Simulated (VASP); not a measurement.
# CuO (Pm-3m) in VASP: single point with LDA+U

Aim: the single point of CuO with LDA+U.

Program: VASP 6.6.1. These are calculated values, not measurements. Logs are shortened: lines on timing, memory, paths and dates and some standing lists are left out, and cuts for length are marked.

## (1) The cell of the first run

It takes space group Pm-3m (No. 221, cubic). Conventional cell: a = 2.553 Å, b = 2.553 Å, c = 2.553 Å, α = 90.00°, β = 90.00°, γ = 90.00°. Cu (site symmetry m-3m) has 8 O at 2.21 Å and 6 Cu at 2.55 Å within 2.9 Å. O (site symmetry m-3m) has 8 Cu at 2.21 Å and 6 O at 2.55 Å within 2.9 Å.

## (2) Single point, LDA+U, collinear spin, ferromagnetic start

File INCAR:

```
SYSTEM = CuO
ALGO = Normal ; EDIFF = 1E-6
ENCUT = 820 ; GGA = CA
GGA_COMPAT = .False. ; ISIF = 2
ISMEAR = 0 ; ISPIN = 2
LASPH = .True. ; LCHARG = .True.
LDAU = .True. ; LDAUJ = 0 0
LDAUL = 2 -1 ; LDAUPRINT = 1
LDAUTYPE = 2 ; LDAUU = 8 0
LELF = .True. ; LMAXMIX = 4
LORBIT = 11 ; LREAL = .False.
LVHAR = .True. ; LWAVE = .False.
MAGMOM = 0.34 0.86 ; NBANDS = 24
NELM = 200 ; NUPDOWN = 1.1
PREC = Accurate ; SIGMA = 0.05
```

File KPOINTS:

```
k-points
0
Gamma
  7 7 7
  0 0 0
```

File POSCAR:

```
CuO
1.0
    2.5525506100      0.0000000000      0.0000000000
    0.0000000000      2.5525506100      0.0000000000
    0.0000000000      0.0000000000      2.5525506100
Cu O
1 1
Direct
    0.0000000000      0.0000000000      0.0000000000
    0.5000000000      0.5000000000      0.5000000000
```

Potentials or basis: VASP PAW LDA potentials, release 64 (Cu_sv_GW, O).

Launch:

```console
> cat potpaw_LDA.64/Cu_sv_GW/POTCAR potpaw_LDA.64/O/POTCAR > POTCAR
> mpirun -np 1 vasp_std > vasp.out
```

OUTCAR:

```text
SYSTEM = CuO
   EDIFF = 1E-6
   ENCUT = 820
   GGA = CA
   ISIF = 2
   ISMEAR = 0
   ISPIN = 2
   LASPH = .True.
   LORBIT = 11
   LREAL = .False.
   NELM = 200
   NUPDOWN = 1.1
   PREC = Accurate

 ion  position               nearest neighbor table
   1  0.000  0.000  0.000-   2 2.21   2 2.21   2 2.21   2 2.21   2 2.21   2 2.21   2 2.21   2 2.21

   2  0.500  0.500  0.500-   1 2.21   1 2.21   1 2.21   1 2.21   1 2.21   1 2.21   1 2.21   1 2.21

  LATTYP: Found a simple cubic cell.
 ALAT       =     2.5525506100

  Lattice vectors:

 A1 = (   2.5525506100,   0.0000000000,   0.0000000000)
 A2 = (   0.0000000000,   2.5525506100,   0.0000000000)
 A3 = (   0.0000000000,   0.0000000000,   2.5525506100)

Analysis of symmetry for initial positions (statically):
=====================================================================
 Subroutine PRICEL returns:
 Original cell was already a primitive cell.

 Routine SETGRP: Setting up the symmetry group for a
 simple cubic supercell.

 Subroutine GETGRP returns: Found 48 space group operations
 (whereof 48 operations were pure point group operations)
 out of a pool of 48 trial point group operations.

The static configuration has the point symmetry O_h .

Analysis of symmetry for dynamics (positions and initial velocities):
=====================================================================
 Subroutine PRICEL returns:
 Original cell was already a primitive cell.

 Routine SETGRP: Setting up the symmetry group for a
 simple cubic supercell.

 Subroutine GETGRP returns: Found 48 space group operations
 (whereof 48 operations were pure point group operations)
 out of a pool of 48 trial point group operations.

The dynamic configuration has the point symmetry O_h .

Analysis of structural, dynamic, and magnetic symmetry:
=====================================================================
 Subroutine PRICEL returns:
 Original cell was already a primitive cell.

 Routine SETGRP: Setting up the symmetry group for a
 simple cubic supercell.

[... 169 lines left out ...]
  o =  0.9393  v =  0.0000  0.0000 -0.4647  0.0000 -0.8855  0.0000  0.0000  0.0000  0.0000  0.0000      0.0000  0.0000  0.0000  0.0000  0.0000  0.0000  0.0000  0.0000  0.0000  0.0000
  o =  0.9393  v =  0.0000 -0.0000 -0.8855 -0.0000  0.4647  0.0000  0.0000  0.0000  0.0000  0.0000      0.0000  0.0000  0.0000  0.0000  0.0000  0.0000  0.0000  0.0000  0.0000  0.0000
  o =  0.9671  v =  0.0000 -0.9991 -0.0000  0.0415 -0.0000  0.0000  0.0000  0.0000  0.0000  0.0000      0.0000  0.0000  0.0000  0.0000  0.0000  0.0000  0.0000  0.0000  0.0000  0.0000
  o =  0.9671  v =  1.0000  0.0000  0.0000  0.0000  0.0000  0.0000  0.0000  0.0000  0.0000  0.0000      0.0000  0.0000  0.0000  0.0000  0.0000  0.0000  0.0000  0.0000  0.0000  0.0000
  o =  0.9671  v =  0.0000 -0.0415  0.0000 -0.9991 -0.0000  0.0000  0.0000  0.0000  0.0000  0.0000      0.0000  0.0000  0.0000  0.0000  0.0000  0.0000  0.0000  0.0000  0.0000  0.0000

 number of electron      24.9999986 magnetization       1.0999634

 Free energy of the ion-electron system (eV)
  ---------------------------------------------------
  ext. energy  EPLUGINS =         0.00000000
  ---------------------------------------------------
  free energy    TOTEN  =        -7.14068199 eV

  energy without entropy =       -7.13941811  energy(sigma->0) =       -7.14005005

 E-fermi :   6.4667     XC(G=0): -14.2723

 val. band max:       10.5079026845   @ k =   0.1429   0.1429   0.0000
 cond. band min:       6.5077504302   @ k =   0.4286   0.4286   0.4286
 fundamental gap:     -4.0001522543
 Fermi energy:        10.5439200677

 spin component 1

 k-point     1 :       0.0000    0.0000    0.0000
  band No.  band energies     occupation
      1    -102.4541      1.00000
      2     -60.4458      1.00000
      3     -60.4458      1.00000
      4     -60.4458      1.00000
      5     -13.3805      1.00000
      6       1.5784      1.00000
[... 529 lines left out ...]
     23      50.2253      0.00000
     24      51.9937      0.00000
 Fermi energy:         6.4667014635

 spin component 2

 k-point     1 :       0.0000    0.0000    0.0000
  band No.  band energies     occupation
      1    -101.9488      1.00000
      2     -59.9586      1.00000
      3     -59.9586      1.00000
      4     -59.9586      1.00000
      5     -12.5082      1.00000
      6       1.8715      1.00000
[... 529 lines left out ...]
     23      50.4177      0.00000
     24      52.3946      0.00000

------------------------ aborting loop because EDIFF is reached ----------------------------------------

  FORCE on cell =-STRESS in cart. coord.  units (eV):
  Direction    XX          YY          ZZ          XY          YZ          ZX
  --------------------------------------------------------------------------------------
  -------------------------------------------------------------------------------------
  Total        0.2464015      0.2464015      0.2464015     -0.0000000      0.0000000      0.0000000
  in kB       23.7372767     23.7372767     23.7372767     -0.0000000      0.0000000      0.0000000
  external PRESSURE =      23.7372767 kB  Pullay stress =       0.0000000 kB

 VOLUME and BASIS-vectors are now :
 -----------------------------------------------------------------------------
  energy-cutoff  :      820.00
  volume of cell :       16.63
      direct lattice vectors                 reciprocal lattice vectors
     2.552550610  0.000000000  0.000000000     0.391765004  0.000000000  0.000000000
     0.000000000  2.552550610  0.000000000     0.000000000  0.391765004  0.000000000
     0.000000000  0.000000000  2.552550610     0.000000000  0.000000000  0.391765004

 POSITION                                       TOTAL-FORCE (eV/Angst)
 -----------------------------------------------------------------------------------
      0.00000      0.00000      0.00000         0.000000      0.000000      0.000000
      1.27628      1.27628      1.27628         0.000000      0.000000      0.000000
 -----------------------------------------------------------------------------------
    total drift:                                0.000000      0.000000     -0.000000

  FREE ENERGIE OF THE ION-ELECTRON SYSTEM (eV)
  ---------------------------------------------------
  free  energy   TOTEN  =        -7.1406819906 eV

  energy  without entropy=       -7.1394181088  energy(sigma->0) =       -7.14005005

 total charge

# of ion       s       p       d       f       tot
--------------------------------------------------
    1        2.189   6.300   9.114   0.008  17.611
    2        1.592   3.256   0.000   0.000   4.848
--------------------------------------------------
tot          3.781   9.556   9.114   0.008  22.460

 magnetization (x)

# of ion       s       p       d       f       tot
--------------------------------------------------
    1        0.004  -0.010   0.418   0.001   0.413
    2        0.015   0.616   0.000   0.000   0.631
--------------------------------------------------
tot          0.019   0.606   0.418   0.001   1.043
```

OSZICAR:

```text
N       E                     dE             d eps       ncg     rms          rms(c)
DAV:   1     0.348902896468E+03    0.34890E+03   -0.18736E+04  2856   0.420E+03
DAV:   2     0.894893411552E+01   -0.33995E+03   -0.32477E+03  3056   0.954E+02
DAV:   3    -0.789689982107E+01   -0.16846E+02   -0.16805E+02  2952   0.198E+02
DAV:   4    -0.811972483989E+01   -0.22283E+00   -0.22281E+00  2456   0.143E+01
DAV:   5    -0.812988695262E+01   -0.10162E-01   -0.10162E-01  2664   0.305E+00    0.873E+00
DAV:   6    -0.758852739042E+01    0.54136E+00   -0.60031E+00  3360   0.165E+02    0.901E+00
DAV:   7    -0.713904581896E+01    0.44948E+00   -0.28427E+00  2768   0.119E+02    0.174E+00
DAV:   8    -0.714285585370E+01   -0.38100E-02   -0.14976E-01  2920   0.639E+00    0.885E-01
DAV:   9    -0.714121070496E+01    0.16451E-02   -0.61027E-02  3336   0.805E+00    0.729E-01
DAV:  10    -0.714064599429E+01    0.56471E-03   -0.17511E-02  3296   0.549E+00    0.114E-01
DAV:  11    -0.714062547031E+01    0.20524E-04   -0.29547E-04  3104   0.657E-01    0.870E-02
DAV:  12    -0.714068174360E+01   -0.56273E-04   -0.18293E-04  3352   0.467E-01    0.128E-02
DAV:  13    -0.714068199055E+01   -0.24695E-06   -0.64336E-06  2816   0.207E-01
   1 F= -.71406820E+01 E0= -.71400500E+01  d E =-.126388E-02  mag=     1.1000
```

It took 20 s on 1 thread of Intel Xeon Platinum 8259CL at 2.50GHz (Skylake/Cascade Lake), shared host; peak memory 0.16 GiB.

What came out:

| Item | Value |
| --- | --- |
| Free energy | -7.1407 eV |
| Pressure | 2.4 GPa |
| Net moment | 1.10 μB per cell |
| Site moments | Cu +0.41; O +0.63 μB |
| Valence electrons inside the program's atomic spheres | Cu 17.61; O 4.85 |

Eigenvalues of the final occupation matrices:
| site | spin | trace | eigenvalues |
| --- | --- | --- | --- |
| site 1 d | 1 | 4.78 | 0.94 0.94 0.97 0.97 0.97 |
| site 1 d | 2 | 4.36 | 0.83 0.83 0.83 0.94 0.94 |

Caveat: the total moment is fixed, so each spin has its own Fermi level and the state may be an excited one; a cell with one magnetic atom can't hold antiferromagnetic order, which such compounds often take.
